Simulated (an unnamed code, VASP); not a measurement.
# Two plane-wave programs on Li

Contents of INCAR:

```
ALGO = Fast
EDIFF = 1E-6
ENCUT = 520
GGA = PE
ISIF = 2
ISMEAR = 0
LASPH = T
LCHARG = F
LREAL = F
LWAVE = F
NBANDS = 30
NELM = 80
PREC = Accurate
SIGMA = 0.1
```

KPOINTS

```
k-points
0
Gamma
  4 4 4
```

POSCAR

```
Li
1.0
    8.0466170000     -2.7876780000      0.0000000000
    8.0466170000      2.7876780000      0.0000000000
    0.0000000000      0.0000000000      5.4068590000
Li
12
Direct
    0.7440470000      0.2559530000      0.0978090000
    0.2559530000      0.7440470000      0.9021910000
    0.7559530000      0.2440470000      0.5978090000
    0.2440470000      0.7559530000      0.4021910000
    0.0451790000      0.2819590000      0.2538710000
    0.2819590000      0.0451790000      0.7461290000
    0.7819590000      0.5451790000      0.7538710000
    0.5451790000      0.7819590000      0.2461290000
    0.9548210000      0.7180410000      0.7461290000
    0.7180410000      0.9548210000      0.2538710000
    0.2180410000      0.4548210000      0.2461290000
    0.4548210000      0.2180410000      0.7538710000
```

Input for the unnamed code:

```yaml
crystal:
  lattice:
    - [8.046617, -2.787678, 0.0]
    - [8.046617, 2.787678, 0.0]
    - [0.0, 0.0, 5.406859]
  atoms:
    - { symbol: Li, position: [0.744047, 0.255953, 0.097809] }
    - { symbol: Li, position: [0.255953, 0.744047, 0.902191] }
    - { symbol: Li, position: [0.755953, 0.244047, 0.597809] }
    - { symbol: Li, position: [0.244047, 0.755953, 0.402191] }
    - { symbol: Li, position: [0.045179, 0.281959, 0.253871] }
    - { symbol: Li, position: [0.281959, 0.045179, 0.746129] }
    - { symbol: Li, position: [0.781959, 0.545179, 0.753871] }
    - { symbol: Li, position: [0.545179, 0.781959, 0.246129] }
    - { symbol: Li, position: [0.954821, 0.718041, 0.746129] }
    - { symbol: Li, position: [0.718041, 0.954821, 0.253871] }
    - { symbol: Li, position: [0.218041, 0.454821, 0.246129] }
    - { symbol: Li, position: [0.454821, 0.218041, 0.753871] }
basis:
  ecutwfc: 420
kpoints:
  mp_grid: { grid: [4, 4, 4] }
hamiltonian:
  xc: pbe
scf:
  occupations: { method: gaussian, width: 0.1 }
  lower_state_search: "off"
output:
  forces: true
  stress: true
  eigenvalues: true
```

Alike in both runs: task single point; functional PBE; k mesh 4 × 4 × 4; occupations gaussian, width 0.1 eV; no spin polarisation.

|  | VASP | unnamed code |
| --- | --- | --- |
| version | VASP 6.6.1 | unnamed code |
| potentials or method | VASP PAW PBE potentials, release 64 (Li_sv) | scalar-relativistic, plane waves, PAW |
| plane-wave cutoff (eV) | 520 | 420 |
| valence electrons in the cell | 36 | 36 |

|  | VASP | unnamed code | unnamed code less VASP |
| --- | --- | --- | --- |
| gap on the k mesh at the Fermi level (eV) | none | none | - |
| rms of the force components (eV/Å) | 0.014 | 0.014 | +0.0004 |

Atom by atom the forces differ by 0.001 eV/Å (rms over components). A gap of «none» marks a metal or a gap that the smearing closes.

Noted on VASP's run: the cutoff is under 1.25 times that of the potentials, so the pressure is a little rough.
